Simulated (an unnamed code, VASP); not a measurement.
# CoC4N6 in VASP and in the unnamed code

```
CELL_PARAMETERS angstrom
5.97480 0.00000 0.00000
0.00000 7.04330 0.00000
0.00000 0.00000 7.40390
ATOMIC_POSITIONS crystal
Co 0.00000 0.00000 0.00000
Co 0.50000 0.50000 0.50000
C 0.24796 0.84010 0.65338
C 0.75204 0.15990 0.65338
C 0.25204 0.34010 0.84662
C 0.74796 0.65990 0.84662
C 0.75204 0.15990 0.34662
C 0.24796 0.84010 0.34662
C 0.74796 0.65990 0.15338
C 0.25204 0.34010 0.15338
N 0.19716 0.89555 0.79670
N 0.80284 0.10445 0.79670
N 0.30284 0.39555 0.70330
N 0.69716 0.60445 0.70330
N 0.80284 0.10445 0.20330
N 0.19716 0.89555 0.20330
N 0.69716 0.60445 0.29670
N 0.30284 0.39555 0.29670
N 0.18537 0.26649 0.00000
N 0.81463 0.73351 0.00000
N 0.31463 0.76649 0.50000
N 0.68537 0.23351 0.50000
```

Alike in both runs: functional PBE; k mesh 5 × 4 × 4; occupations fermi-dirac, width 0.02 eV; collinear spin.

The unnamed code relaxed the structure, and its values are those at the end. VASP's run is a single point on that final structure, the one shown.

```csv
,VASP,unnamed code
version,VASP 6.6.1,unnamed code
potentials or method,"VASP PAW PBE potentials, release 64 (Co, C, N)","plane-wave PAW, scalar-relativistic"
plane-wave cutoff (eV),520,420
valence electrons in the cell,110,126
```

VASP gave:

| Property | Result |
| --- | --- |
| pressure (GPa) | 1.3 |
| rms of the force components (eV/Å) | 0.150 |
| net moment per atom (μB) | 0.27 |
| size of the moment on the site where the two differ most (μB) | 2.53 |

What did the unnamed code give for the same quantities?

Pressure (GPa): 1.0; rms of the force components (eV/Å): 0.003; net moment per atom (μB): 0.27; size of the moment on the site where the two differ most (μB): 2.44.

Site moments also hang on the region over which each program counts them. One of these differences is far larger than is usual between the two programs; its cause wasn't traced. The functional is the same, so the differences come from potentials, cutoffs and numerics. VASP's potentials hold 110 valence electrons a cell and the unnamed code's 126, so a difference there can come from the potentials and not from the codes. The unnamed code's warnings: stress scf threshold loose.

Noted on VASP's run: the standard files for N, O and F lose accuracy on very short bonds.

How long it took:

- unnamed code: 7.5 min of wall time on 2 threads of an Arm Neoverse V2, started by `dft run input.yaml --threads 2 --pin off --max-ram 5120MiB --backend cpu --events-out ev --progress --plain --runs-dir out`.

Each time is that of a single run on a shared host, so it is rough. The unnamed code's time covers its whole relaxation, of 7 steps. The unnamed code was a development build.
